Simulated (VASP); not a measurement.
# AlPt (P2_13) in VASP: further runs

Runs on AlPt. Level: PBEsol. Tasks: relaxation of the atoms, single point.

Program: VASP 6.6.1. These are calculated values, not measurements. Logs are shortened: lines on timing, memory, paths and dates and some standing lists are left out, and cuts for length are marked.

## 1. The cell of the first run

Symmetry: P2_13, No. 198, cubic system. The conventional cell has a = 4.964 Å, b = 4.964 Å, c = 4.964 Å, α = 90.00°, β = 90.00°, γ = 90.00°. Within 3.5 Å of Al (site symmetry 3) lie 7 Pt at 2.65 to 2.67 Å and 6 Al at 3.07 Å. Pt (site symmetry 3) has 7 Al at 2.65 to 2.67 Å and 6 Pt at 3.07 Å within 3.5 Å.

## 2. Relaxation of the atoms, PBEsol (15.29 Å³/atom)

INCAR

```
SYSTEM = AlPt
PREC     = Accurate       ! precision mode
ENCUT    = 520            ! plane-wave cutoff, eV
EDIFF    = 1E-6           ! SCF threshold, eV
ISMEAR   = 0              ! smearing method
SIGMA    = 0.1            ! smearing width, eV
LREAL    = .FALSE.        ! projectors in reciprocal space
LASPH    = .TRUE.         ! aspherical terms in the spheres
NELM     = 60             ! most SCF steps
ALGO     = Fast           ! electronic algorithm
ISIF     = 2              ! what is computed and relaxed
LWAVE    = .FALSE.        ! write WAVECAR
LCHARG   = .FALSE.        ! write CHGCAR
GGA      = PS             ! functional
IBRION   = 2              ! ionic algorithm
NSW      = 50             ! ionic steps
EDIFFG   = -0.01          ! ionic threshold
```

KPOINTS

```
Automatic mesh
0
G
  8 8 8
  0 0 0
```

POSCAR

```
AlPt
1.0
    4.9639895127      0.0000000000      0.0000000000
    0.0000000000      4.9639895127      0.0000000000
    0.0000000000      0.0000000000      4.9639895127
Al Pt
4 4
Direct
    0.8438845313      0.8438845313      0.8438845313
    0.6561154687      0.1561154687      0.3438845313
    0.3438845313      0.6561154687      0.1561154687
    0.1561154687      0.3438845313      0.6561154687
    0.1540236541      0.1540236541      0.1540236541
    0.3459763459      0.8459763459      0.6540236541
    0.6540236541      0.3459763459      0.8459763459
    0.8459763459      0.6540236541      0.3459763459
```

Potentials or basis: VASP PAW PBE potentials, release 64 (Al, Pt).

Run with:

```bash
$ cat potpaw_PBE.64/Al/POTCAR potpaw_PBE.64/Pt/POTCAR > POTCAR
$ mpirun -np 1 vasp_std > vasp.out
```

OUTCAR:

```text
SYSTEM = AlPt
   PREC = Accurate
   ENCUT = 520
   EDIFF = 1E-6
   ISMEAR = 0
   LREAL = .FALSE.
   LASPH = .TRUE.
   NELM = 60
   ISIF = 2
   GGA = PS
   IBRION = 2
   NSW = 50
   EDIFFG = -0.01

 ion  position               nearest neighbor table
   1  0.844  0.844  0.844-   8 2.65   7 2.65   6 2.65   8 2.66   6 2.66   7 2.66   5 2.67   3 3.07
                             4 3.07   2 3.07   2 3.07   4 3.07   3 3.07
   2  0.656  0.156  0.344-   7 2.65   5 2.65   8 2.65   7 2.66   8 2.66   5 2.66   6 2.67   1 3.07
                             1 3.07   3 3.07   3 3.07   4 3.07   4 3.07
   3  0.344  0.656  0.156-   6 2.65   5 2.65   8 2.65   6 2.66   8 2.66   5 2.66   7 2.67   1 3.07
                             4 3.07   2 3.07   2 3.07   4 3.07   1 3.07
   4  0.156  0.344  0.656-   5 2.65   6 2.65   7 2.65   5 2.66   6 2.66   7 2.66   8 2.67   1 3.07
                             3 3.07   2 3.07   1 3.07   2 3.07   3 3.07
   5  0.154  0.154  0.154-   4 2.65   3 2.65   2 2.65   4 2.66   2 2.66   3 2.66   1 2.67   6 3.07
                             7 3.07   8 3.07   6 3.07   8 3.07   7 3.07
   6  0.346  0.846  0.654-   3 2.65   1 2.65   4 2.65   3 2.66   4 2.66   1 2.66   2 2.67   8 3.07
                             5 3.07   5 3.07   7 3.07   7 3.07   8 3.07
   7  0.654  0.346  0.846-   2 2.65   1 2.65   4 2.65   2 2.66   4 2.66   1 2.66   3 2.67   8 3.07
                             5 3.07   8 3.07   6 3.07   6 3.07   5 3.07
   8  0.846  0.654  0.346-   1 2.65   2 2.65   3 2.65   1 2.66   2 2.66   3 2.66   4 2.67   7 3.07
                             5 3.07   7 3.07   5 3.07   6 3.07   6 3.07

  LATTYP: Found a simple cubic cell.
 ALAT       =     4.9639895127

  Lattice vectors:

 A1 = (   4.9639895127,   0.0000000000,   0.0000000000)
 A2 = (   0.0000000000,   4.9639895127,   0.0000000000)
 A3 = (   0.0000000000,   0.0000000000,   4.9639895127)

Analysis of symmetry for initial positions (statically):
=====================================================================
 Subroutine PRICEL returns:
 Original cell was already a primitive cell.

 Routine SETGRP: Setting up the symmetry group for a
 simple cubic supercell.

 Subroutine GETGRP returns: Found 12 space group operations
 (whereof  3 operations were pure point group operations)
 out of a pool of 48 trial point group operations.

The static configuration has the point symmetry C_3 .
 The point group associated with its full space group is T   .

Analysis of symmetry for dynamics (positions and initial velocities):
=====================================================================
 Subroutine PRICEL returns:
 Original cell was already a primitive cell.

 Routine SETGRP: Setting up the symmetry group for a
 simple cubic supercell.

 Subroutine GETGRP returns: Found 12 space group operations
 (whereof  3 operations were pure point group operations)
 out of a pool of 48 trial point group operations.

The dynamic configuration has the point symmetry C_3 .
 The point group associated with its full space group is T   .

 Subroutine INISYM returns: Found 12 space group operations
 (whereof  3 operations are pure point group operations),
 and found     1 'primitive' translations

----------------------------------------------------------------------------------------

                                     Primitive cell

  volume of cell :     122.3186

  direct lattice vectors                    reciprocal lattice vectors
     4.963989513  0.000000000  0.000000000     0.201450869  0.000000000  0.000000000
     0.000000000  4.963989513  0.000000000     0.000000000  0.201450869  0.000000000
     0.000000000  0.000000000  4.963989513     0.000000000  0.000000000  0.201450869

  length of vectors
     4.963989513  4.963989513  4.963989513     0.201450869  0.201450869  0.201450869

  position of ions in fractional coordinates (direct lattice)
     0.843884531  0.843884531  0.843884531
     0.656115469  0.156115469  0.343884531
     0.343884531  0.656115469  0.156115469
     0.156115469  0.343884531  0.656115469
     0.154023654  0.154023654  0.154023654
     0.345976346  0.845976346  0.654023654
     0.654023654  0.345976346  0.845976346
     0.845976346  0.654023654  0.345976346

  ion indices of the primitive-cell ions
   primitive index   ion index
                 1           1
                 2           2
                 3           3
                 4           4
                 5           5
                 6           6
                 7           7
                 8           8

----------------------------------------------------------------------------------------

 KPOINTS: Automatic mesh

Automatic generation of k-mesh.
 Grid dimensions read from file:
 generate k-points for:    8    8    8

 Generating k-lattice:

  Cartesian coordinates                     Fractional coordinates (reciprocal lattice)
     0.025181359  0.000000000  0.000000000     0.125000000  0.000000000  0.000000000
     0.000000000  0.025181359  0.000000000     0.000000000  0.125000000  0.000000000
     0.000000000  0.000000000  0.025181359     0.000000000  0.000000000  0.125000000

  Length of vectors
     0.025181359  0.025181359  0.025181359

  Shift w.r.t. Gamma in fractional coordinates (k-lattice)
     0.000000000  0.000000000  0.000000000

 Subroutine IBZKPT returns following result:
 ===========================================

 Found     45 irreducible k-points:

 Following reciprocal coordinates:
            Coordinates               Weight
  0.000000  0.000000  0.000000      1.000000
  0.125000  0.000000  0.000000      6.000000
  0.250000  0.000000  0.000000      6.000000
  0.375000  0.000000  0.000000      6.000000
  0.500000  0.000000  0.000000      3.000000
  0.125000  0.125000  0.000000     12.000000
[... 16 lines left out ...]
  0.250000  0.125000  0.125000     24.000000
  0.375000  0.125000  0.125000     24.000000
 [... further k-points ...]
   k-points           NKPTS =     45   k-points in BZ     NKDIM =     45   number of bands    NBANDS=     31
   number of dos      NEDOS =    301   number of ions     NIONS =      8
   total plane-waves  NPLWV =  64000
   dimension x,y,z NGX =    40 NGY =   40 NGZ =   40
   dimension x,y,z NGXF=    80 NGYF=   80 NGZF=   80
   ions per type =               4   4
   NGX,Y,Z   is equivalent  to a cutoff of  13.40, 13.40, 13.40 a.u.
   NGXF,Y,Z  is equivalent  to a cutoff of  26.79, 26.79, 26.79 a.u.
 SYSTEM =  AlPt
   PREC   = accura    normal or accurate (medium, high low for compatibility)
   ISTART =      0    job   : 0-new  1-cont  2-samecut
   ICHARG =      2    charge: 1-file 2-atom 10-const
   ISPIN  =      1    spin polarized calculation?
   LNONCOLLINEAR =      F non collinear calculations
   LSORBIT =      F    spin-orbit coupling
   LASPH  =      T    aspherical Exc in radial PAW
   ENCUT  =  520.0 eV  38.22 Ry    6.18 a.u.   9.23  9.23  9.23*2*pi/ulx,y,z
   NELM   =     60;   NELMIN=  2; NELMDL= -5     # of ELM steps
   EDIFF  = 0.1E-05   stopping-criterion for ELM
   LREAL  =      F    real-space projection
   EDIFFG = -.1E-01   stopping-criterion for IOM
   NSW    =     50    number of steps for IOM
   IBRION =      2    ionic relax: 0-MD 1-quasi-New 2-CG
   NFREE  =      1    steps in history (QN), initial steepest desc. (CG)
   ISIF   =      2    stress and relaxation
   ISYM   =      2    0-nonsym 1-usesym 2-fastsym
   POTIM  = 0.5000    time-step for ionic-motion
   TEBEG  =    0.0;   TEEND  =   0.0 temperature during run
   PSTRESS=    0.0 pullay stress
   NELECT =      52.0000    total number of electrons
   NUPDOWN=      -1.0000    fix difference up-down
   EMIN   =  10.00;   EMAX   =-10.00  energy-range for DOS
   EFERMI =   0.00;   METHOD = LEGACY
   ISMEAR =     0;   SIGMA  =   0.10  broadening in eV -4-tet -1-fermi 0-gaus
   EFERMI_NEDOS =   21; number of points for ismear=-14 and -15
   IALGO  =     68    algorithm
   IMIX   =      4    mixing-type and parameters
     AMIX     =   0.40;   BMIX     =  1.00
     AMIX_MAG =   1.60;   BMIX_MAG =  1.00
  volume/ion in A,a.u.               =      15.29       103.18
  Fermi-wavevector in a.u.,A,eV,Ry     =   1.230963  2.326183 20.616507  1.515271
  Thomas-Fermi vector in A             =   2.365791
   LORBIT       =      0    0 simple, 1 ext, 2 COOP (PROOUT), +10 PAW based schemes
   GGA     = PS    functional components
   LHFCALC =     F    Hartree Fock is set to
   AEXX    =    0.0000 exact exchange contribution
   IVDW    =     0    specifies the selected vdW correction
   LEPSILON=     F    determine dielectric tensor
   LRPA    =     F    only Hartree local field effects (RPA)
 conjugate gradient relaxation of ions
 non-spin polarized calculation
 RMM-DIIS sequential band-by-band and
 Gauss-broadening in eV      SIGMA  =   0.10
  energy-cutoff  :      520.00
  volume of cell :      122.32
 maximum number of plane-waves:      3328
 NGX is ok and might be reduce to    40

--------------------------------------- Ionic step        1  -------------------------------------------

 number of electron      51.9999999 magnetization

 Free energy of the ion-electron system (eV)
  ---------------------------------------------------
  ext. energy  EPLUGINS =         0.00000000
  ---------------------------------------------------
  free energy    TOTEN  =       -52.41570555 eV

  energy without entropy =      -52.40556495  energy(sigma->0) =      -52.41063525

------------------------ aborting loop because EDIFF is reached ----------------------------------------

  FORCE on cell =-STRESS in cart. coord.  units (eV):
  Direction    XX          YY          ZZ          XY          YZ          ZX
  --------------------------------------------------------------------------------------
  -------------------------------------------------------------------------------------
  Total       -7.8615767     -7.8615767     -7.8615767     -0.0000000     -0.0000000      0.0000000
  in kB     -102.9740207   -102.9740207   -102.9740207     -0.0000000     -0.0000000      0.0000000
  external PRESSURE =    -102.9740207 kB  Pullay stress =       0.0000000 kB
[... 69 lines left out ...]
  energy  without entropy=      -52.4057478952  energy(sigma->0) =      -52.41081413

--------------------------------------- Ionic step        3  -------------------------------------------

 number of electron      51.9999999 magnetization

 Free energy of the ion-electron system (eV)
  ---------------------------------------------------
  ext. energy  EPLUGINS =         0.00000000
  ---------------------------------------------------
  free energy    TOTEN  =       -52.41601438 eV

  energy without entropy =      -52.40588989  energy(sigma->0) =      -52.41095213

 E-fermi :   9.5994     XC(G=0): -12.0131

 val. band max:        9.5798931475   @ k =   0.1250   0.1250   0.1250
 cond. band min:       9.6019485519   @ k =   0.3750   0.3750   0.0000
 fundamental gap:      0.0220554044
 Fermi energy:         9.5993649367

 k-point     1 :       0.0000    0.0000    0.0000
  band No.  band energies     occupation
      1      -1.1483      2.00000
      2       3.0543      2.00000
      3       3.0543      2.00000
      4       3.0543      2.00000
      5       4.4924      2.00000
      6       4.4924      2.00000
[... 805 lines left out ...]
     30      12.5972      0.00000
     31      12.9294      0.00000

 [... further k-points ...]

------------------------ aborting loop because EDIFF is reached ----------------------------------------

  FORCE on cell =-STRESS in cart. coord.  units (eV):
  Direction    XX          YY          ZZ          XY          YZ          ZX
  --------------------------------------------------------------------------------------
  -------------------------------------------------------------------------------------
  Total       -7.9040419     -7.9040419     -7.9040419     -0.0000000      0.0000000     -0.0000000
  in kB     -103.5302470   -103.5302470   -103.5302470     -0.0000000      0.0000000     -0.0000000
  external PRESSURE =    -103.5302470 kB  Pullay stress =       0.0000000 kB
[... 23 lines left out ...]
  FREE ENERGIE OF THE ION-ELECTRON SYSTEM (eV)
  ---------------------------------------------------
  free  energy   TOTEN  =       -52.4160143791 eV

  energy  without entropy=      -52.4058898864  energy(sigma->0) =      -52.41095213

 reached required accuracy - stopping structural energy minimisation
```

Run time: 2.5 min. Hardware: 1 thread of Intel Xeon 6975P-C (Granite Rapids), shared host; peak memory 0.33 GiB.

What came out:

```
Free energy               : -52.4160 eV
Energy gained by relaxing : 0.0 meV/atom
Ionic steps               : 3
Pressure after relaxing   : -10.4 GPa
Band gap on the k mesh    : zero (bands 26 and 27 overlap by 1.16 eV)
```

The path:
```tsv
step	energy change (eV)	largest force (eV/Å)	pressure (GPa)
1	0.0000	0.0331	-10.30
2	-0.0002	0.0215	-10.37
3	-0.0003	0.0007	-10.35
```

Final structure:
```
Al Pt
1.0
     4.96399    0.00000    0.00000
     0.00000    4.96399    0.00000
     0.00000    0.00000    4.96399
Al Pt
4 4
Direct
  0.84336 0.84336 0.84336
  0.65664 0.15664 0.34336
  0.34336 0.65664 0.15664
  0.15664 0.34336 0.65664
  0.15408 0.15408 0.15408
  0.34592 0.84592 0.65408
  0.65408 0.34592 0.84592
  0.84592 0.65408 0.34592
```

Caveat: the PAW data sets were made with another functional, which shifts forces and pressure a little; spin-orbit coupling is left out, which moves the levels of the heavy elements.

(Part 1 of 2 ends here.)

The gap in the log of VASP goes by the Fermi energy; the results here count the filled bands.